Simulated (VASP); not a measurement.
# CoSn (P6/mmm) in VASP: further runs

Runs on CoSn. Level: PBE. Tasks: single point.

All numbers are computed with VASP 6.6.1; they aren't measurements. Logs are shortened: lines on timing, memory, paths and dates and some standing lists are left out, and cuts for length are marked.

### 1 The cell of the first run

The structure is hexagonal, space group P6/mmm (No. 191). Conventional cell: a = 5.296 Å, b = 5.296 Å, c = 4.230 Å, α = 90.00°, β = 90.00°, γ = 120.00°. Within 3.4 Å of Co (site symmetry mmm) lie 6 Sn at 2.61 to 2.65 Å and 4 Co at 2.65 Å. Sn (site symmetry -6m2) has 6 Co at 2.61 Å and 3 Sn at 3.06 Å within 3.4 Å. Sn (site symmetry 6/mmm) has 6 Co at 2.65 Å within 3.5 Å.

### 2 Single point, PBE

INCAR reads:

```
PREC     = Accurate       # precision mode
ENCUT    = 520            # plane-wave cutoff, eV
EDIFF    = 1E-7           # SCF threshold, eV
ISMEAR   = 0              # smearing method
SIGMA    = 0.1            # smearing width, eV
LREAL    = F              # projectors in reciprocal space
LASPH    = T              # aspherical terms in the spheres
NELM     = 60             # most SCF steps
ALGO     = Fast           # electronic algorithm
ISIF     = 2              # what is computed and relaxed
LWAVE    = F              # write WAVECAR
LCHARG   = F              # write CHGCAR
GGA      = PE             # functional
NBANDS   = 44             # bands
```

KPOINTS reads:

```
Automatic mesh
0
Gamma
  9 9 8
```

POSCAR reads:

```
CoSn
1.0
    5.2958497590      0.0000000000      0.0000000000
   -2.6479248795      4.5863404259      0.0000000000
    0.0000000000      0.0000000000      4.2304283846
Co Sn
3 3
Direct
    0.0000000000      0.5000000000      0.0000000000
    0.5000000000      0.5000000000      0.0000000000
    0.5000000000      0.0000000000      0.0000000000
    0.6666666667      0.3333333333      0.5000000000
    0.3333333333      0.6666666667      0.5000000000
    0.0000000000      0.0000000000      0.0000000000
```

Potentials or basis: VASP PAW PBE potentials, release 64 (Co, Sn_d).

The run is started by

```console
$ cat potpaw_PBE.64/Co/POTCAR potpaw_PBE.64/Sn_d/POTCAR > POTCAR
$ mpirun -np 1 vasp_std > vasp.out
```

OUTCAR:

```text
PREC = Accurate
   ENCUT = 520
   EDIFF = 1E-7
   ISMEAR = 0
   LREAL = F
   LASPH = T
   NELM = 60
   ISIF = 2
   GGA = PE

 ion  position               nearest neighbor table
   1  0.000  0.500  0.000-   4 2.61   5 2.61   4 2.61   5 2.61   3 2.65   6 2.65   6 2.65   3 2.65
                             2 2.65   2 2.65
   2  0.500  0.500  0.000-   4 2.61   5 2.61   4 2.61   5 2.61   3 2.65   6 2.65   3 2.65   6 2.65
                             1 2.65   1 2.65
   3  0.500  0.000  0.000-   4 2.61   5 2.61   4 2.61   5 2.61   1 2.65   2 2.65   2 2.65   1 2.65
                             6 2.65   6 2.65
   4  0.667  0.333  0.500-   3 2.61   3 2.61   1 2.61   1 2.61   2 2.61   2 2.61   5 3.06   5 3.06
                             5 3.06   6 3.72   6 3.72   6 3.72   6 3.72   6 3.72   6 3.72
   5  0.333  0.667  0.500-   3 2.61   3 2.61   1 2.61   1 2.61   2 2.61   2 2.61   4 3.06   4 3.06
                             4 3.06   6 3.72   6 3.72   6 3.72   6 3.72   6 3.72   6 3.72
   6  0.000  0.000  0.000-   1 2.65   2 2.65   1 2.65   2 2.65   3 2.65   3 2.65   5 3.72   4 3.72
                             5 3.72   4 3.72   4 3.72   4 3.72   5 3.72   5 3.72   4 3.72   5 3.72

  LATTYP: Found a hexagonal cell.
 ALAT       =     5.2958497590
 C/A-ratio  =     0.7988195619

  Lattice vectors:

 A1 = (   5.2958497590,   0.0000000000,   0.0000000000)
 A2 = (  -2.6479248795,   4.5863404259,   0.0000000000)
 A3 = (   0.0000000000,   0.0000000000,   4.2304283846)

Analysis of symmetry for initial positions (statically):
=====================================================================
 Subroutine PRICEL returns:
 Original cell was already a primitive cell.

 Routine SETGRP: Setting up the symmetry group for a
 hexagonal supercell.

 Subroutine GETGRP returns: Found 24 space group operations
 (whereof 24 operations were pure point group operations)
 out of a pool of 24 trial point group operations.

The static configuration has the point symmetry D_6h.

Analysis of symmetry for dynamics (positions and initial velocities):
=====================================================================
 Subroutine PRICEL returns:
 Original cell was already a primitive cell.

 Routine SETGRP: Setting up the symmetry group for a
 hexagonal supercell.

 Subroutine GETGRP returns: Found 24 space group operations
 (whereof 24 operations were pure point group operations)
 out of a pool of 24 trial point group operations.

The dynamic configuration has the point symmetry D_6h.

 Subroutine INISYM returns: Found 24 space group operations
 (whereof 24 operations are pure point group operations),
 and found     1 'primitive' translations

----------------------------------------------------------------------------------------

                                     Primitive cell

  volume of cell :     102.7511

  direct lattice vectors                    reciprocal lattice vectors
     5.295849759  0.000000000  0.000000000     0.188827109  0.109019382  0.000000000
    -2.647924880  4.586340426  0.000000000     0.000000000  0.218038764  0.000000000
     0.000000000  0.000000000  4.230428385     0.000000000  0.000000000  0.236382680

  length of vectors
     5.295849759  5.295849759  4.230428385     0.218038764  0.218038764  0.236382680

  position of ions in fractional coordinates (direct lattice)
     0.000000000  0.500000000  0.000000000
     0.500000000  0.500000000  0.000000000
     0.500000000  0.000000000  0.000000000
     0.666666667  0.333333333  0.500000000
     0.333333333  0.666666667  0.500000000
     0.000000000  0.000000000  0.000000000

  ion indices of the primitive-cell ions
   primitive index   ion index
                 1           1
                 2           2
                 3           3
                 4           4
                 5           5
                 6           6

----------------------------------------------------------------------------------------

 KPOINTS: Automatic mesh

Automatic generation of k-mesh.
 Grid dimensions read from file:
 generate k-points for:    9    9    8

 Generating k-lattice:

  Cartesian coordinates                     Fractional coordinates (reciprocal lattice)
     0.020980790  0.012113265  0.000000000     0.111111111  0.000000000  0.000000000
     0.000000000  0.024226529  0.000000000     0.000000000  0.111111111  0.000000000
     0.000000000  0.000000000  0.029547835     0.000000000  0.000000000  0.125000000

  Length of vectors
     0.024226529  0.024226529  0.029547835

  Shift w.r.t. Gamma in fractional coordinates (k-lattice)
     0.000000000  0.000000000  0.000000000

 Subroutine IBZKPT returns following result:
 ===========================================

 Found     60 irreducible k-points:

 Following reciprocal coordinates:
            Coordinates               Weight
  0.000000  0.000000  0.000000      1.000000
  0.111111 -0.000000  0.000000      6.000000
  0.222222 -0.000000  0.000000      6.000000
  0.333333 -0.000000  0.000000      6.000000
  0.444444 -0.000000  0.000000      6.000000
  0.111111  0.111111  0.000000      6.000000
[... 16 lines left out ...]
  0.333333  0.222222  0.125000     24.000000
  0.333333  0.333333  0.125000      4.000000
 [... further k-points ...]
   k-points           NKPTS =     60   k-points in BZ     NKDIM =     60   number of bands    NBANDS=     44
   number of dos      NEDOS =    301   number of ions     NIONS =      6
   total plane-waves  NPLWV =  51200
   dimension x,y,z NGX =    40 NGY =   40 NGZ =   32
   dimension x,y,z NGXF=    80 NGYF=   80 NGZF=   64
   ions per type =               3   3
   NGX,Y,Z   is equivalent  to a cutoff of  12.56, 12.56, 12.58 a.u.
   NGXF,Y,Z  is equivalent  to a cutoff of  25.11, 25.11, 25.15 a.u.
 SYSTEM =  unknown system
   PREC   = accura    normal or accurate (medium, high low for compatibility)
   ISTART =      0    job   : 0-new  1-cont  2-samecut
   ICHARG =      2    charge: 1-file 2-atom 10-const
   ISPIN  =      1    spin polarized calculation?
   LNONCOLLINEAR =      F non collinear calculations
   LSORBIT =      F    spin-orbit coupling
   LASPH  =      T    aspherical Exc in radial PAW
   ENCUT  =  520.0 eV  38.22 Ry    6.18 a.u.   9.85  9.85  7.87*2*pi/ulx,y,z
   NELM   =     60;   NELMIN=  2; NELMDL= -5     # of ELM steps
   EDIFF  = 0.1E-06   stopping-criterion for ELM
   LREAL  =      F    real-space projection
   EDIFFG = 0.1E-05   stopping-criterion for IOM
   NSW    =      0    number of steps for IOM
   IBRION =     -1    ionic relax: 0-MD 1-quasi-New 2-CG
   NFREE  =      0    steps in history (QN), initial steepest desc. (CG)
   ISIF   =      2    stress and relaxation
   ISYM   =      2    0-nonsym 1-usesym 2-fastsym
   POTIM  = 0.5000    time-step for ionic-motion
   TEBEG  =    0.0;   TEEND  =   0.0 temperature during run
   PSTRESS=    0.0 pullay stress
   NELECT =      69.0000    total number of electrons
   NUPDOWN=      -1.0000    fix difference up-down
   EMIN   =  10.00;   EMAX   =-10.00  energy-range for DOS
   EFERMI =   0.00;   METHOD = LEGACY
   ISMEAR =     0;   SIGMA  =   0.10  broadening in eV -4-tet -1-fermi 0-gaus
   EFERMI_NEDOS =   21; number of points for ismear=-14 and -15
   IALGO  =     68    algorithm
   IMIX   =      4    mixing-type and parameters
     AMIX     =   0.40;   BMIX     =  1.00
     AMIX_MAG =   1.60;   BMIX_MAG =  1.00
  volume/ion in A,a.u.               =      17.13       115.57
  Fermi-wavevector in a.u.,A,eV,Ry     =   1.433604  2.709118 27.962958  2.055219
  Thomas-Fermi vector in A             =   2.553104
   LORBIT       =      0    0 simple, 1 ext, 2 COOP (PROOUT), +10 PAW based schemes
   GGA     = PE    functional components
   LHFCALC =     F    Hartree Fock is set to
   AEXX    =    0.0000 exact exchange contribution
   IVDW    =     0    specifies the selected vdW correction
   LEPSILON=     F    determine dielectric tensor
   LRPA    =     F    only Hartree local field effects (RPA)
 non-spin polarized calculation
 RMM-DIIS sequential band-by-band and
 Gauss-broadening in eV      SIGMA  =   0.10
  energy-cutoff  :      520.00
  volume of cell :      102.75
 maximum number of plane-waves:      2790
 NGX is ok and might be reduce to    40
   NGX = 19   NGY = 19   NGZ = 15

 number of electron      69.0000014 magnetization

 Free energy of the ion-electron system (eV)
  ---------------------------------------------------
  ext. energy  EPLUGINS =         0.00000000
  ---------------------------------------------------
  free energy    TOTEN  =       -33.25994789 eV

  energy without entropy =      -33.24747385  energy(sigma->0) =      -33.25371087

 E-fermi :   9.7451     XC(G=0): -11.7055

 val. band max:        9.7314000239   @ k =   0.3333  -0.0000   0.1250
 cond. band min:       9.7459112688   @ k =   0.1111  -0.0000   0.5000
 fundamental gap:      0.0145112449
 Fermi energy:         9.7450780701

 k-point     1 :       0.0000    0.0000    0.0000
  band No.  band energies     occupation
      1     -11.7577      2.00000
      2     -11.6453      2.00000
      3     -11.6453      2.00000
      4     -11.6133      2.00000
      5     -11.6133      2.00000
      6     -11.5150      2.00000
[... 36 lines left out ...]
     43      15.6258      0.00000
     44      16.3095      0.00000

 k-point     2 :       0.1111   -0.0000    0.0000
  band No.  band energies     occupation
      1     -11.7568      2.00000
      2     -11.6462      2.00000
      3     -11.6453      2.00000
      4     -11.6231      2.00000
      5     -11.6187      2.00000
      6     -11.5288      2.00000
[... 36 lines left out ...]
     43      15.2549      0.00000
     44      15.4279      0.00000

 k-point     3 :       0.2222   -0.0000    0.0000
  band No.  band energies     occupation
      1     -11.7547      2.00000
      2     -11.6484      2.00000
      3     -11.6445      2.00000
      4     -11.6430      2.00000
      5     -11.6328      2.00000
      6     -11.5390      2.00000
[... 976 lines left out ...]
     43      15.3699      0.00000
     44      15.9288      0.00000

 k-point    24 :       0.3333    0.3333    0.1250
  band No.  band energies     occupation
      1     -11.7488      2.00000
      2     -11.7017      2.00000
      3     -11.6446      2.00000
      4     -11.6446      2.00000
      5     -11.5942      2.00000
      6     -11.5942      2.00000
[... 36 lines left out ...]
     43      16.2573      0.00000
     44      16.3567      0.00000

 [... further k-points ...]

------------------------ aborting loop because EDIFF is reached ----------------------------------------

  FORCE on cell =-STRESS in cart. coord.  units (eV):
  Direction    XX          YY          ZZ          XY          YZ          ZX
  --------------------------------------------------------------------------------------
  -------------------------------------------------------------------------------------
  Total       -0.0185745     -0.0185745     -0.0864247     -0.0000000      0.0000000     -0.0000000
  in kB       -0.2896294     -0.2896294     -1.3476036     -0.0000000      0.0000000     -0.0000000
  external PRESSURE =      -0.6422874 kB  Pullay stress =       0.0000000 kB

 VOLUME and BASIS-vectors are now :
 -----------------------------------------------------------------------------
  energy-cutoff  :      520.00
  volume of cell :      102.75
      direct lattice vectors                 reciprocal lattice vectors
     5.295849759  0.000000000  0.000000000     0.188827109  0.109019382  0.000000000
    -2.647924880  4.586340426  0.000000000     0.000000000  0.218038764  0.000000000
     0.000000000  0.000000000  4.230428385     0.000000000  0.000000000  0.236382680

 POSITION                                       TOTAL-FORCE (eV/Angst)
 -----------------------------------------------------------------------------------
     -1.32396      2.29317      0.00000         0.000000      0.000000      0.000000
      1.32396      2.29317      0.00000         0.000000      0.000000      0.000000
      2.64792      0.00000      0.00000         0.000000      0.000000      0.000000
      2.64792      1.52878      2.11521         0.000000      0.000000      0.000000
     -0.00000      3.05756      2.11521        -0.000000     -0.000000      0.000000
      0.00000      0.00000      0.00000         0.000000      0.000000      0.000000
 -----------------------------------------------------------------------------------
    total drift:                               -0.000000      0.000000     -0.000000

  FREE ENERGIE OF THE ION-ELECTRON SYSTEM (eV)
  ---------------------------------------------------
  free  energy   TOTEN  =       -33.2599478919 eV

  energy  without entropy=      -33.2474738499  energy(sigma->0) =      -33.25371087
```

Wall time 4 min (1 thread of Intel Xeon Platinum 8488C (Sapphire Rapids), shared host); peak memory 0.36 GiB.

Results:

* Free energy: -33.2599 eV
* Pressure: -0.1 GPa
* Band gap on the k mesh: zero (an odd number of electrons rules out a gap without spin polarisation)

Stress tensor (GPa, compression positive):
```
-0.03  0.00  0.00
 0.00 -0.03  0.00
 0.00  0.00 -0.13
```

Caveat: spin-orbit coupling is left out, which moves the levels of the heavy elements; the run has no spin polarisation.

[end of part 1 of 2]
